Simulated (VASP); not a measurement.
Input of a VASP 6.6.1 run:

INCAR

```
ALGO     = Normal         # electronic algorithm
EDIFF    = 1E-6           # SCF threshold, eV
ENCUT    = 520            # plane-wave cutoff, eV
GGA      = PE             # functional
ISIF     = 2              # what is computed and relaxed
ISMEAR   = 0              # smearing method
LASPH    = True           # aspherical terms in the spheres
LCHARG   = False          # write CHGCAR
LREAL    = False          # projectors in reciprocal space
LWAVE    = False          # write WAVECAR
NBANDS   = 31             # bands
NELM     = 100            # most SCF steps
PREC     = Accurate       # precision mode
SIGMA    = 0.1            # smearing width, eV
```

Contents of KPOINTS:

```
k-points
0
Gamma
  18 18 2
```

The input POSCAR:

```
Si2C3
1.0
    2.6627509265      0.0000000000      0.0000000000
   -1.3313754632      2.3060099463      0.0000000000
    0.0000000000      0.0000000000     20.7998958743
Si C
4 6
Direct
    0.3333333333      0.6666666667      0.0513839704
    0.3333333333      0.6666666667      0.1674495872
    0.6666666667      0.3333333333      0.9486160296
    0.6666666667      0.3333333333      0.8325504128
    0.3333333333      0.6666666667      0.8941312033
    0.3333333333      0.6666666667      0.3864768755
    0.3333333333      0.6666666667      0.6135256003
    0.6666666667      0.3333333333      0.1058687967
    0.6666666667      0.3333333333      0.3864743997
    0.6666666667      0.3333333333      0.6135231245
```

Potentials or basis: VASP PAW PBE potentials, release 64 (Si, C).

Command:

```bash
$ cat potpaw_PBE.64/Si/POTCAR potpaw_PBE.64/C/POTCAR > POTCAR
$ mpirun -np 1 vasp_std > vasp.out
```

**Question.** What does it give for the band gap on the k mesh?

**Answer.** Zero (bands 20 and 21 overlap by 3.10 eV).

**Question.** Estimate the largest force.

**Answer.** 0.028 eV/Å.

Stress tensor (GPa, compression positive):
```
 0.17  0.00  0.00
 0.00  0.17  0.00
 0.00  0.00 -0.24
```

Caveat: this functional lacks dispersion, which binds layers or chains, so the pressure and a relaxed spacing across them are unreliable.

The PBE single point behind this (10 atoms in its input) took 4.2 min on one MPI rank of Intel Xeon Platinum 8488C (Sapphire Rapids). The host was shared with other jobs, which can slow a run.
